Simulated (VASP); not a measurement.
Input of a VASP 6.6.1 run:

POSCAR

```
MoSeO
1.0
    3.0577182259      0.0000000000      0.0000000000
   -1.5288591129      2.6480616612      0.0000000000
    0.0000000000      0.0000000000     30.1549739584
Mo O Se
1 1 1
Direct
    0.3333333333      0.6666666667      0.3056664739
    0.6666666667      0.3333333333      0.3422271612
    0.6666666667      0.3333333333      0.2474810397
```

The input INCAR.step1:

```
PREC = Accurate
ENCUT = 520
ISMEAR = 0
SIGMA = 0.01
LREAL = False
LASPH = True
NELM = 100
LDIPOL = True
IDIPOL = 3
DIPOL = 0.5 0.5 0.298
NBANDS = 20
GGA = PE
ALGO = Normal
EDIFF = 1E-4
LWAVE = True
LCHARG = False
```

File INCAR.step2:

```
PREC = Accurate
ENCUT = 520
EDIFF = 1E-6
ISMEAR = 0
SIGMA = 0.01
LREAL = False
LASPH = True
NELM = 100
ALGO = Normal
ISIF = 2
LWAVE = False
LCHARG = False
LDIPOL = True
IDIPOL = 3
DIPOL = 0.5 0.5 0.298
METAGGA = R2SCAN
LMIXTAU = True
NBANDS = 20
ISTART = 1
```

Contents of KPOINTS:

```
Automatic mesh
0
Gamma
  12 12 1
```

Potentials or basis: VASP PAW PBE potentials, release 64 (Mo_sv, O, Se).

Launch:

```console
$ cat potpaw_PBE.64/Mo_sv/POTCAR potpaw_PBE.64/O/POTCAR potpaw_PBE.64/Se/POTCAR > POTCAR
$ cp INCAR.step1 INCAR
$ mpirun -np 1 vasp_std > vasp.out
$ cp INCAR.step2 INCAR
$ mpirun -np 1 vasp_std > vasp.out
```

(1) Predict the largest force.

(2) Estimate the band gap on the k mesh.

Answers

(1) 0.064 eV/Å.

(2) 0.88 eV (least direct gap 2.10 eV).

Caveat: the PAW data sets were made with another functional, which shifts forces and pressure a little.

Time and hardware: the r2SCAN single point behind this (3 atoms in its input) needed 5.5 min on one MPI rank of Intel Xeon Platinum 8488C (Sapphire Rapids). The host was shared, so the time is rough.
